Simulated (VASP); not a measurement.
Ge, 2 atoms in the cell. Symmetry: I4_1/amd, No. 141, tetragonal system. Conventional cell: a = 4.080 Å, b = 4.080 Å, c = 5.658 Å, α = 90.00°, β = 90.00°, γ = 90.00°. Within 3.3 Å of Ge (site symmetry -4m2) lie 4 Ge at 2.48 Å.  This cell differs from its parent crystal: equal xx and yy strain of +2 %.

- Program: VASP 6.6.1
- Task: electric field gradients
- Functional: PBEsol
- Potentials or basis: VASP PAW PBE potentials, release 64 (Ge_d)
- Cutoff: 410 eV
- k mesh: 11 × 11 × 11
- Occupations: fermi-dirac, width 0.05 eV
- Spin: no spin polarisation
- Dipole correction: no
- Further INCAR settings: ALGO = Normal; EDIFF = 1e-08; NBANDS = 21

Potentials or basis: VASP PAW PBE potentials, release 64 (Ge_d).

The run is started by

```console
$ cat potpaw_PBE.64/Ge_d/POTCAR > POTCAR
$ mpirun -np 1 vasp_std > vasp.out
```

Hardware: 1 thread of Intel Xeon 8481C, on a shared host.

Task: Estimate the wall time of this run.

Result: Run time: 110 s on 1 thread of Intel Xeon 8481C, on a shared host, peak memory 0.2 GiB. Counts: scf iterations 15, k points 126.
